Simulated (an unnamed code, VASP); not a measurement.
One calculation of Ti, two programs

File INCAR:

```
PREC = Accurate
ENCUT = 600
EDIFF = 1E-7
ISMEAR = -1
SIGMA = 0.05
LREAL = F
LASPH = T
NELM = 60
ALGO = Normal
ISIF = 3
LWAVE = F
LCHARG = F
GGA = PE
IBRION = 2
NSW = 80
EDIFFG = -0.02
```

Contents of KPOINTS:

```
regular mesh
0
Gamma
  10 10 6
```

Contents of POSCAR:

```
Ti
1.0
    2.9500000000      0.0000000000      0.0000000000
   -1.4750000000      2.5547749412      0.0000000000
    0.0000000000      0.0000000000      4.6800000000
Ti
2
Direct
    0.6666666667      0.3333333333      0.7500000000
    0.3333333333      0.6666666667      0.2500000000
```

Contents of input.yaml:

```yaml
crystal:
  lattice:
    - [2.95, 0.0, 0.0]
    - [-1.475, 2.5547749412, 0.0]
    - [0.0, 0.0, 4.68]
  atoms:
    - { symbol: Ti, position: [0.6666666667, 0.3333333333, 0.75] }
    - { symbol: Ti, position: [0.3333333333, 0.6666666667, 0.25] }
kpoints:
  mp_grid: { grid: [10, 10, 6] }
scf:
  occupations: { method: fermi_dirac, width: 0.05 }
hamiltonian:
  xc: pbe
  pseudopotentials: { kind: all_electron, lapw: { basis_error: 0.001 } }
output:
  forces: true
  stress: true
relax:
  f_tol: 0.02
  max_steps: 60
  cell: {}
```

Alike in both runs: task relaxation of cell and atoms; functional PBE; k mesh 10 × 10 × 6; occupations fermi-dirac, width 0.05 eV; no spin polarisation.

|  | VASP | unnamed code |
| --- | --- | --- |
| version | VASP 6.6.1 | unnamed code |
| potentials or method | VASP PAW PBE potentials, release 64 (Ti_sv), cutoff 600 eV | all-electron LAPW, scalar-relativistic |

The unnamed code gave:

| Quantity | Value |
| --- | --- |
| relaxed volume (Å³/atom) | 17.40 |
| relaxed length of the cell vector where the two differ most in proportion (Å) | 2.940 |

**Question.** What did VASP give for the same quantities?

**Answer.** Relaxed volume (Å³/atom): 17.35; relaxed length of the cell vector where the two differ most in proportion (Å): 2.935.

The unnamed code ran all-electron here, and VASP with PAW potentials.

Time and hardware:

|  | VASP | unnamed code |
| --- | --- | --- |
| wall time | not given | 24 s |
| run on | 1 core | 1 thread |
| processor | Intel Xeon Platinum 8259CL (Skylake/Cascade Lake) | Arm Neoverse V1 |
| launch command | `mpirun -np 1 vasp_std > vasp.out` | `dft run input.yaml --threads 1 --pin off --max-ram 3072MiB --backend cpu --events-out ev --progress --plain --runs-dir out` |

Each run was timed once on a host shared with other jobs, which can slow it. The unnamed code's time covers its whole relaxation, of 5 steps. The unnamed code was a development build. These times show the scale of the cost.
